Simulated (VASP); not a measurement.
Input of a VASP 6.6.1 run:

INCAR

```
ALGO = Normal ; EDIFF = 1E-6
ENCUT = 600 ; GGA_COMPAT = False
ISIF = 2 ; ISMEAR = 0
LASPH = True ; LCHARG = False
LREAL = False ; LWAVE = False
NBANDS = 16 ; NELM = 120
PREC = Accurate ; SIGMA = 0.1
```

KPOINTS

```
k-points
0
Gamma
  8 8 8
```

POSCAR

```
TiN
1.0
    0.0000000000      2.1050000000      2.1050000000
    2.1050000000      0.0000000000      2.1050000000
    2.1050000000      2.1050000000      0.0000000000
Ti N
1 1
Direct
    0.0000000000      0.0000000000      0.0000000000
    0.5000000000      0.5000000000      0.5000000000
```

Potentials or basis: VASP PAW LDA potentials, release 64 (Ti_sv, N).

Launch:

```sh
$ cat potpaw_LDA.64/Ti_sv/POTCAR potpaw_LDA.64/N/POTCAR > POTCAR
$ mpirun -np 1 vasp_std > vasp.out
```

(1) What does it give for the band gap on the k mesh?

(2) What does it give for the pressure?

Answers

(1) zero (an odd number of electrons rules out a gap without spin polarisation).

(2) -7.2 GPa.

Caveat: the cell stands under tension; an odd number of electrons without spin polarisation forces a metal; a magnetic or distorted state may lie lower.

Time and hardware: the LDA single point behind this (2 atoms in its input) needed 6.7 s of wall time on one MPI rank of Intel Xeon 8481C. The host was shared with other jobs.
